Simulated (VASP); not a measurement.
Crystal: BaTe.

```
Ba Te
1.0
     0.00000    3.53339    3.53339
     3.53339    0.00000    3.53339
     3.53339    3.53339    0.00000
Ba Te
1 1
Direct
  0.00000 0.00000 0.00000
  0.50000 0.50000 0.50000
```

| Quantity | Value |
| --- | --- |
| Program | VASP 6.6.1 |
| Task | relaxation of cell and atoms |
| Functional | LDA |
| Potentials or basis | VASP PAW LDA potentials, release 64 (Ba_sv, Te) |
| Cutoff | 600 eV |
| k mesh | 6 × 6 × 6 |
| Occupations | fermi-dirac, width 0.02 eV |
| Spin | no spin polarisation |

At the start: pressure -2.2 GPa; volume 44.11 Å³/atom.

Q: Where does the relaxation end?

A: Over 3 steps the energy falls by 22.8 meV/atom and the volume is 40.98 Å³/atom (-7.1 %); space group Fm-3m (No. 225, to 0.1 Å) before and after.

The path:
```csv
step,energy change (eV),largest force (eV/Å),pressure (GPa),volume (Å³)
1,0.0000,0.0000,-2.18,88.23
2,-0.0435,0.0000,0.53,80.78
3,-0.0455,0.0000,0.00,81.97
```

Final structure:
```
Ba Te
1.0
     0.00000    3.44776    3.44776
     3.44776    0.00000    3.44776
     3.44776    3.44776    0.00000
Ba Te
1 1
Cartesian
  0.0000 0.0000 0.0000
  3.4478 3.4478 3.4478
```

Time and hardware: the LDA cell relaxation behind this (2 atoms in its input) needed 49 s on one MPI rank of AMD EPYC 7R13 (Zen 3). Command: `mpirun -np 1 vasp_std > vasp.out`. The host was shared with other jobs, which can slow a run.
